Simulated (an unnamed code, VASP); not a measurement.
Given: the input of a run of VASP 6.6.1 on PbSe.

File POSCAR:

```
PbSe
1.0
    0.0000000000      3.0809197960      3.0809197960
    3.0809197960      0.0000000000      3.0809197960
    3.0809197960      3.0809197960      0.0000000000
Pb Se
1 1
Direct
    0.0000000000      0.0000000000      0.0000000000
    0.5000000000      0.5000000000      0.5000000000
```

File INCAR.step1:

```
SYSTEM = PbSe
ALGO     = Normal         ! electronic algorithm
EDIFF    = 1E-5           ! SCF threshold, eV
ENCUT    = 520            ! plane-wave cutoff, eV
GGA      = PE             ! functional
ISIF     = 2              ! what is computed and relaxed
ISMEAR   = -1             ! smearing method
LASPH    = .True.         ! aspherical terms in the spheres
LREAL    = .False.        ! projectors in reciprocal space
LWAVE    = .True.         ! write WAVECAR
NBANDS   = 17             ! bands
NELM     = 80             ! most SCF steps
PREC     = Accurate       ! precision mode
SIGMA    = 0.05           ! smearing width, eV
```

Contents of INCAR.step2:

```
SYSTEM = PbSe
AEXX     = 0.2            ! exact-exchange fraction
AGGAC    = 0.81         
AGGAX    = 0.72         
ALDAC    = 0.19         
ALGO     = Normal         ! electronic algorithm
EDIFF    = 1E-6           ! SCF threshold, eV
ENCUT    = 520            ! plane-wave cutoff, eV
GGA      = B5             ! functional
ISIF     = 2              ! what is computed and relaxed
ISMEAR   = -1             ! smearing method
ISTART   = 1            
LASPH    = .True.         ! aspherical terms in the spheres
LCHARG   = .True.         ! write CHGCAR
LELF     = .True.         ! ELF
LHFCALC  = .True.         ! exact exchange
LREAL    = .False.        ! projectors in reciprocal space
LVHAR    = .True.       
LWAVE    = .False.        ! write WAVECAR
NBANDS   = 17             ! bands
NELM     = 80             ! most SCF steps
PREC     = Accurate       ! precision mode
PRECFOCK = Normal       
SIGMA    = 0.05           ! smearing width, eV
```

KPOINTS

```
k-points
0
Gamma
  4 4 4
  0 0 0
```

Potentials or basis: VASP PAW PBE potentials, release 64 (Pb_d, Se).

The run is started by

```sh
$ cat potpaw_PBE.64/Pb_d/POTCAR potpaw_PBE.64/Se/POTCAR > POTCAR
$ cp INCAR.step1 INCAR
$ mpirun -np 1 vasp_std > vasp.out
$ cp INCAR.step2 INCAR
$ mpirun -np 1 vasp_std > vasp.out
```

Task: Translate it to the unnamed code. Potentials there: unnamed-code PAW.

Result: As run (the cutoff follows the program's own potentials):

The input input.yaml:

```yaml
crystal:
  lattice:
    - [0.0, 3.080919796, 3.080919796]
    - [3.080919796, 0.0, 3.080919796]
    - [3.080919796, 3.080919796, 0.0]
  atoms:
    - { symbol: Pb, position: [0.0, 0.0, 0.0] }
    - { symbol: Se, position: [0.5, 0.5, 0.5] }
hamiltonian:
  xc: b3lyp5
  pseudopotentials: { kind: paw }
kpoints:
  mp_grid: { grid: [4, 4, 4] }
scf:
  occupations: { method: fermi_dirac, width: 0.05 }
output:
  forces: true
  stress: true
  eigenvalues: true
```

Potentials or basis: unnamed-code PAW.

Command:

```sh
$ dft run input.yaml --threads 2 --pin off --max-ram 5632MiB --backend cpu --events-out ev --progress --plain --runs-dir out
```

Both were run:

|  | VASP | unnamed code | unnamed code less VASP |
| --- | --- | --- | --- |
| gap on the k mesh at the Fermi level (eV) | 1.33 | 1.28 | -0.042 |
| least direct gap on the mesh (eV) | 1.33 | 1.28 | -0.042 |
| pressure (GPa) | 3.4 | 3.4 | +0.01 |

VASP's potentials were made for PBE, not for B3LYP5. The functional is the same, so the differences come from potentials, cutoffs and numerics. VASP's potentials hold 20 valence electrons a cell and the unnamed code's 30, so a difference there can come from the potentials and not from the codes.

The k mesh is coarse, so the values compare programs but aren't converged. Neither program's run includes spin-orbit coupling.

Time and hardware:

|  | VASP | unnamed code |
| --- | --- | --- |
| wall time | not given | 12 s |
| run on | 1 core | 2 threads |
| processor | AMD EPYC 7R43 (Zen 3) | Arm Neoverse V1 |
| launch command | `mpirun -np 1 vasp_std > vasp.out` | `dft run input.yaml --threads 2 --pin off --max-ram 5632MiB --backend cpu --events-out ev --progress --plain --runs-dir out` |

Each run was timed once on a shared host, so it is rough. A time includes anything else that the run computed. The unnamed code was a development build.
